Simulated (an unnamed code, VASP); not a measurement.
## MnO2 in VASP and in the unnamed code

The input INCAR:

```
SYSTEM = MnO2
  PREC = Accurate
  ENCUT = 520
  EDIFF = 1E-7
  ISMEAR = -1
  SIGMA = 0.1
  LREAL = .FALSE.
  LASPH = .TRUE.
  NELM = 150
  ALGO = Normal
  ISIF = 2
  LWAVE = .FALSE.
  LCHARG = .FALSE.
  ISPIN = 2
  MAGMOM = 4 0 0
  LORBIT = 11
  LMAXMIX = 4
  LDAU = .TRUE.
  LDAUTYPE = 1
  LDAUL = 2 -1
  LDAUU = 6.9 0
  LDAUJ = 0.9 0
  LDAUPRINT = 1
  GGA = PS
  NBANDS = 24
```

Contents of KPOINTS:

```
regular mesh
0
G
  12 12 12
  0 0 0
```

File POSCAR:

```
MnO2
1.0
    1.4042195592      0.8107262144      4.5062232251
   -1.4042195592      0.8107262144      4.5062232251
    0.0000000000     -1.6214524287      4.5062232251
Mn O
1 2
Direct
    0.0000000000      0.0000000000      0.0000000000
    0.2643640000      0.2643640000      0.2643640000
    0.7356360000      0.7356360000      0.7356360000
```

Input for the unnamed code:

```yaml
crystal:
  lattice:
    - [1.4042195592119793, 0.8107262143667957, 4.506223225066375]
    - [-1.4042195592119793, 0.8107262143667957, 4.506223225066375]
    - [0.0, -1.6214524287335914, 4.506223225066375]
  atoms:
    - { symbol: Mn, position: [0.0, 0.0, 0.0], spin: 4.0 }
    - { symbol: O, position: [0.264364, 0.264364, 0.264364] }
    - { symbol: O, position: [0.735636, 0.735636, 0.735636] }
basis:
  ecutwfc: 510.0
kpoints:
  mp_grid:
    grid: [12, 12, 12]
hamiltonian:
  xc: pbesol
  hubbard:
    - { species: Mn, l: d, u: 6.9, j: 0.9 }
magnetization:
  spin_polarized: true
scf:
  convergence:
    dr2_threshold: 1.0e-09
  occupations:
    method: fermi_dirac
output:
  stress: true
```

Alike in both runs: task single point; functional PBEsol; k mesh 12 × 12 × 12; collinear spin; Hubbard terms Mn d U = 6.9 eV, J = 0.9 eV.

|  | VASP | unnamed code |
| --- | --- | --- |
| version | VASP 6.6.1 | unnamed code |
| potentials or method | VASP PAW PBE potentials, release 64 (Mn_pv, O), cutoff 520 eV | plane waves, PAW |
| occupations | fermi-dirac, width 0.1 eV | fermi-dirac |
| valence electrons in the cell | 25 | 27 |

The unnamed code gave:

```
pressure (GPa)                                                : 16.9
traceless stress, the component that is largest in VASP (GPa) : -6.24
net moment per atom (μB)                                      : 1.00
size of the moment on the site where the two differ most (μB) : 2.68
```

Q: What did VASP give for the same quantities?

A: Pressure (GPa): 17.1; traceless stress, the component that is largest in VASP (GPa): -5.60; net moment per atom (μB): 1.00; size of the moment on the site where the two differ most (μB): 3.09.

VASP's potentials were made for PBE, not for PBEsol. Site moments also hang on the region over which each program counts them. The programs project onto different local orbitals, so the same U acts differently, and such runs can settle in different states. VASP's potentials hold 25 valence electrons a cell and the unnamed code's 27, so a difference there can come from the potentials and not from the codes. The unnamed code's warnings: stress scf threshold loose.
